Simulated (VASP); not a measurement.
# MgO (P6_3/mmc) in VASP: notebook

The runs below take MgO through elastic constants, vibrations by perturbation theory, with PBE.

Program: VASP 6.6.1. These are calculated values, not measurements. Logs are shortened: lines on timing, memory, paths and dates and some standing lists are left out, and cuts for length are marked.

## 1. The cell of the first run

It takes space group P6_3/mmc (No. 194, hexagonal). Conventional cell: a = 3.476 Å, b = 3.476 Å, c = 4.190 Å, α = 90.00°, β = 90.00°, γ = 120.00°. Mg (site symmetry -6m2) has 5 O at 2.01 to 2.09 Å within 2.7 Å. O (site symmetry -6m2) has 5 Mg at 2.01 to 2.09 Å within 2.7 Å.

## 2. Elastic constants, PBE

INCAR reads:

```
SYSTEM = MgO
ALGO     = Normal         ! electronic algorithm
EDIFF    = 1E-8           ! SCF threshold, eV
ENCUT    = 600            ! plane-wave cutoff, eV
GGA      = PE             ! functional
IBRION   = 6              ! ionic algorithm
ISIF     = 3              ! what is computed and relaxed
ISMEAR   = 0              ! smearing method
LASPH    = .TRUE.         ! aspherical terms in the spheres
LCHARG   = .FALSE.        ! write CHGCAR
LREAL    = .FALSE.        ! projectors in reciprocal space
LWAVE    = .FALSE.        ! write WAVECAR
NELM     = 60             ! most SCF steps
NFREE    = 2            
NSW      = 1              ! ionic steps
POTIM    = 0.015          ! step
PREC     = Accurate       ! precision mode
SIGMA    = 0.01           ! smearing width, eV
```

KPOINTS reads:

```
k-points
0
G
  6 6 6
  0 0 0
```

POSCAR reads:

```
MgO
1.0
    3.4755871125      0.0000000000      0.0000000000
   -1.7377935563      3.0099467325      0.0000000000
    0.0000000000      0.0000000000      4.1898226437
Mg O
2 2
Direct
    0.6666666667      0.3333333333      0.7500000000
    0.3333333333      0.6666666667      0.2500000000
    0.6666666667      0.3333333333      0.2500000000
    0.3333333333      0.6666666667      0.7500000000
```

Potentials or basis: VASP PAW PBE potentials, release 64 (Mg, O).

Command:

```bash
> cat potpaw_PBE.64/Mg/POTCAR potpaw_PBE.64/O/POTCAR > POTCAR
> mpirun -np 1 vasp_std > vasp.out
```

OUTCAR:

```text
SYSTEM = MgO
   EDIFF = 1E-8
   ENCUT = 600
   GGA = PE
   IBRION = 6
   ISIF = 3
   ISMEAR = 0
   LASPH = .TRUE.
   LREAL = .FALSE.
   NELM = 60
   NFREE = 2
   NSW = 1
   POTIM = 0.015
   PREC = Accurate

 ion  position               nearest neighbor table
   1  0.667  0.333  0.750-   4 2.01   4 2.01   4 2.01   3 2.09   3 2.09   2 2.90   2 2.90   2 2.90
                             2 2.90   2 2.90   2 2.90
   2  0.333  0.667  0.250-   3 2.01   3 2.01   3 2.01   4 2.09   4 2.09   1 2.90   1 2.90   1 2.90
                             1 2.90   1 2.90   1 2.90
   3  0.667  0.333  0.250-   2 2.01   2 2.01   2 2.01   1 2.09   1 2.09
   4  0.333  0.667  0.750-   1 2.01   1 2.01   1 2.01   2 2.09   2 2.09

  LATTYP: Found a hexagonal cell.
 ALAT       =     3.4755871125
 C/A-ratio  =     1.2055006847

  Lattice vectors:

 A1 = (   3.4755871125,   0.0000000000,   0.0000000000)
 A2 = (  -1.7377935563,   3.0099467325,   0.0000000000)
 A3 = (   0.0000000000,   0.0000000000,   4.1898226437)

Analysis of symmetry for initial positions (statically):
=====================================================================
 Subroutine PRICEL returns:
 Original cell was already a primitive cell.

 Routine SETGRP: Setting up the symmetry group for a
 hexagonal supercell.

 Subroutine GETGRP returns: Found 24 space group operations
 (whereof 12 operations were pure point group operations)
 out of a pool of 24 trial point group operations.

The static configuration has the point symmetry D_3d.
 The point group associated with its full space group is D_6h.

Analysis of symmetry for dynamics (positions and initial velocities):
=====================================================================
 Subroutine PRICEL returns:
 Original cell was already a primitive cell.

 Routine SETGRP: Setting up the symmetry group for a
 hexagonal supercell.

 Subroutine GETGRP returns: Found 24 space group operations
 (whereof 12 operations were pure point group operations)
 out of a pool of 24 trial point group operations.

The dynamic configuration has the point symmetry D_3d.
 The point group associated with its full space group is D_6h.

 Subroutine INISYM returns: Found 24 space group operations
 (whereof 12 operations are pure point group operations),
 and found     1 'primitive' translations

----------------------------------------------------------------------------------------

                                     Primitive cell

  volume of cell :      43.8311

  direct lattice vectors                    reciprocal lattice vectors
     3.475587112  0.000000000  0.000000000     0.287721173  0.166115897  0.000000000
    -1.737793556  3.009946732  0.000000000     0.000000000  0.332231793  0.000000000
     0.000000000  0.000000000  4.189822644     0.000000000  0.000000000  0.238673587

  length of vectors
     3.475587112  3.475587113  4.189822644     0.332231793  0.332231793  0.238673587

  position of ions in fractional coordinates (direct lattice)
     0.666666667  0.333333333  0.750000000
     0.333333333  0.666666667  0.250000000
     0.666666667  0.333333333  0.250000000
     0.333333333  0.666666667  0.750000000

  ion indices of the primitive-cell ions
   primitive index   ion index
                 1           1
                 2           2
                 3           3
                 4           4
[... 125 lines left out ...]

  FORCE on cell =-STRESS in cart. coord.  units (eV):
  Direction    XX          YY          ZZ          XY          YZ          ZX
  --------------------------------------------------------------------------------------
  -------------------------------------------------------------------------------------
  Total        1.1909747      1.1909747      1.1461535     -0.0000000      0.0000000     -0.0000000
  in kB       43.5341914     43.5341914     41.8958246     -0.0000000      0.0000000     -0.0000000
  external PRESSURE =      42.9880691 kB  Pullay stress =       0.0000000 kB
[... 95 lines left out ...]
  FREE ENERGIE OF THE ION-ELECTRON SYSTEM (eV)
  ---------------------------------------------------
  free  energy   TOTEN  =       -23.6337331192 eV

  energy  without entropy=      -23.6337331192  energy(sigma->0) =      -23.63373312

[... ionic steps 4 to 18 ...]

--------------------------------------- Ionic step       19  -------------------------------------------

 number of electron      16.0000000 magnetization

------------------------ aborting loop because EDIFF is reached ----------------------------------------
[... 71 lines left out ...]
--------------------------------------- Ionic step       21  -------------------------------------------

 number of electron      15.9999999 magnetization

 Free energy of the ion-electron system (eV)
  ---------------------------------------------------
  ext. energy  EPLUGINS =         0.00000000
  ---------------------------------------------------
  free energy    TOTEN  =       -23.65872498 eV

  energy without entropy =      -23.65872498  energy(sigma->0) =      -23.65872498

 E-fermi :   2.1307     XC(G=0): -10.0904

 val. band max:        2.0370653645   @ k =   0.0000   0.0000   0.0000
 cond. band min:       5.4878258905   @ k =   0.0000   0.0000   0.0000
 fundamental gap:      3.4507605260
 Fermi energy:         2.1306621184

 k-point     1 :       0.0000    0.0000    0.0000
  band No.  band energies     occupation
      1     -14.9229      2.00000
      2     -13.5239      2.00000
      3      -1.6367      2.00000
      4       0.2952      2.00000
      5       0.2952      2.00000
      6       1.2141      2.00000
      7       1.2141      2.00000
      8       2.0371      2.00000
      9       5.4878      0.00000
     10      11.5289      0.00000
     11      14.2652      0.00000
     12      14.6378      0.00000
[... 331 lines left out ...]
 k-point    24 :       0.3333    0.0000    0.5000
  band No.  band energies     occupation
      1     -14.0200      2.00000
      2     -14.0021      2.00000
      3      -1.5823      2.00000
      4      -1.5635      2.00000
      5       0.5286      2.00000
      6       0.5642      2.00000
      7       1.1558      2.00000
      8       1.1681      2.00000
      9       9.1731      0.00000
     10       9.2456      0.00000
     11      14.0755      0.00000
     12      14.1738      0.00000

 [... further k-points ...]
[... 5 lines left out ...]
  --------------------------------------------------------------------------------------
  -------------------------------------------------------------------------------------
  Total        1.1911207      1.1911207      1.1551163     -0.0000000      0.0000000     -0.0000000
  in kB       43.5395303     43.5395303     42.2234444     -0.0000000      0.0000000     -0.0000000
  external PRESSURE =      43.1008350 kB  Pullay stress =       0.0000000 kB
[... 19 lines left out ...]
  FREE ENERGIE OF THE ION-ELECTRON SYSTEM (eV)
  ---------------------------------------------------
  free  energy   TOTEN  =       -23.6587249783 eV

  energy  without entropy=      -23.6587249783  energy(sigma->0) =      -23.65872498

 INTERNAL STRAIN TENSORS FROM STRAINED CELLS
 ============================================

 INTERNAL STRAIN TENSOR FOR ION    1 for displacements in x,y,z  (eV/Angst):
          X           Y           Z          XY          YZ          ZX
  --------------------------------------------------------------------------------
  x    -0.00000     0.00000    -0.00000     8.44863    -0.00000     0.00000
  y     8.48975    -8.51887     0.00000     0.00001     0.00004    -0.00005
  z    -0.00000    -0.00000    -0.00000    -0.00000    -0.00090     0.00000

 INTERNAL STRAIN TENSORS FROM DISPLACED ATOMS
 ============================================

 INTERNAL STRAIN TENSOR FOR ION    1 for displacements in x,y,z  (eV/Angst):
          X           Y           Z          XY          YZ          ZX
  --------------------------------------------------------------------------------
  x    -0.00000     0.00000    -0.00000     8.48112     0.00000     0.00000
  y     8.48112    -8.48112     0.00000     0.00000     0.00000     0.00000
  z    -0.00000    -0.00000     0.00000     0.00000    -0.00000     0.00000

 INTERNAL STRAIN TENSOR FOR ION    4 for displacements in x,y,z  (eV/Angst):
          X           Y           Z          XY          YZ          ZX
  --------------------------------------------------------------------------------
  x     0.00000    -0.00000     0.00000    -9.64038     0.00000     0.00000
  y    -9.64038     9.64038     0.00000    -0.00000     0.00000     0.00000
  z    -0.00000     0.00000    -0.00000     0.00000     0.00000     0.00000

 Eigenvectors and eigenvalues of the dynamical matrix
 ----------------------------------------------------

   1 f  =   16.456991 THz   103.402322 2PiTHz  548.946123 cm-1    68.060614 meV
             X         Y         Z           dx          dy          dz
      1.737794  1.003316  3.142367     0.000000   -0.000000   -0.079368
     -0.000000  2.006631  1.047456    -0.000000    0.000000    0.079368
      1.737794  1.003316  1.047456     0.000000   -0.000000    0.702638
     -0.000000  2.006631  3.142367    -0.000000    0.000000   -0.702638
[... 71 lines left out ...]
  12 f/i=    0.002147 THz     0.013487 2PiTHz    0.071600 cm-1     0.008877 meV
             X         Y         Z           dx          dy          dz
      1.737794  1.003316  3.142367    -0.496981    0.233356    0.000000
     -0.000000  2.006631  1.047456    -0.496981    0.233356    0.000000
      1.737794  1.003316  1.047456    -0.403344    0.189389    0.000000
     -0.000000  2.006631  3.142367    -0.403344    0.189389    0.000000

--------------------------------------------------------------------------------------------------------

 ELASTIC MODULI CONTR FROM IONIC RELAXATION (kBar)
 Direction    XX          YY          ZZ          XY          YZ          ZX
 --------------------------------------------------------------------------------
 XX        -645.1239    645.1239      0.0000      0.0000      0.0000     -0.0000
 YY         645.1239   -645.1239     -0.0000      0.0000     -0.0000      0.0000
 ZZ           0.0000     -0.0000     -0.0000      0.0000      0.0000      0.0000
 XY           0.0000      0.0000      0.0000   -645.1239      0.0000     -0.0000
 YZ           0.0000     -0.0000      0.0000      0.0000     -0.0000      0.0000
 ZX          -0.0000      0.0000      0.0000     -0.0000      0.0000     -0.0000
 --------------------------------------------------------------------------------

 TOTAL ELASTIC MODULI (kBar)
 Direction    XX          YY          ZZ          XY          YZ          ZX
 --------------------------------------------------------------------------------
 XX        1940.8301   1396.4683    780.0192     -0.0000      0.0000     -0.0000
 YY        1396.4683   1940.8301    780.0192     -0.0000      0.0000      0.0000
 ZZ         780.0192    780.0192   2737.3181     -0.0000      0.0000     -0.0000
 XY          -0.0000     -0.0000     -0.0000    272.1809      0.0000      0.0000
 YZ           0.0000      0.0000      0.0000     -0.0000   1152.0669     -0.0000
 ZX          -0.0000     -0.0000     -0.0000      0.0000     -0.0000   1152.0669
 --------------------------------------------------------------------------------
```

Wall time 4.1 min (1 thread of Intel Xeon 6975P-C (Granite Rapids), shared host); peak memory 0.27 GiB.

Results:

- Voigt bulk modulus: 144 GPa
- Highest phonon frequency at Γ, LO-TO splitting left out: 549 cm⁻¹

Phonon frequencies in cm⁻¹ (negative: imaginary):
```
              q point                                frequencies
(0.000, 0.000, 0.000)  0 0 0 291 291 380 413 512 512 523 523 549
```

Elastic tensor in Voigt notation (GPa, in the Cartesian axes of the cell as first typed):
```
198 144  82   0   0   0
144 198  82   0   0   0
 82  82 278   0   0   0
  0   0   0 115   0   0
  0   0   0   0 115   0
  0   0   0   0   0  27
```

Clamped-ion elastic tensor (GPa):
```
263  79  82   0   0   0
 79 263  82   0   0   0
 82  82 278   0   0   0
  0   0   0 115   0   0
  0   0   0   0 115   0
  0   0   0   0   0  92
```

Pressure term: the cell is under a pressure of 4.3 GPa, the mean of the first three numbers on OUTCAR's first "in kB" line. With IBRION = 6, VASP's tables follow a convention in which the nine constants of the upper-left block (C11, C12, …, C33) lack the cell's pressure, while stability, moduli and sound speeds follow from the slopes of stress against strain, which include it. So 4.3 GPa was added to those nine, and the others, such as C44, are unchanged. That makes C11 198 GPa in place of 194, and the Voigt bulk modulus 144 GPa in place of 139. The table in the OUTCAR excerpt is as VASP printed it.

Caveat: the cell is under stress, which shifts elastic constants.

(Continued in part 2 of 2.)
